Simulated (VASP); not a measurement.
Cu, 1 atom in the cell. Symmetry: Fm-3m, No. 225, cubic system. The conventional cell has a = 3.665 Å, b = 3.665 Å, c = 3.665 Å, α = 90.00°, β = 90.00°, γ = 90.00°. Within 3.4 Å of Cu (site symmetry m-3m) lie 12 Cu at 2.59 Å. 

```yaml
Program: VASP 6.6.1
Task: single point
Functional: PBE
Potentials_or_basis: VASP PAW PBE potentials, release 64 (Cu)
Cutoff: 600 eV
k_mesh: 20 × 20 × 20
Occupations: gaussian, width 0.1 eV
Spin: no spin polarisation
Dipole_correction: no
Further_INCAR_settings: ALGO = Normal; EDIFF = 1e-06; NBANDS = 12
```

Potentials or basis: VASP PAW PBE potentials, release 64 (Cu).

Command:

```console
$ cat potpaw_PBE.64/Cu/POTCAR > POTCAR
$ mpirun -np 1 vasp_std > vasp.out
```

Hardware: 1 thread of AMD EPYC (Zen 3), on a shared host.

**Question.** How long does it take, and how much memory?

**Answer.** Wall time 60 s on 1 thread of AMD EPYC (Zen 3), on a shared host, peak memory 0.14 GiB. Counts: scf iterations 11, k points 256.
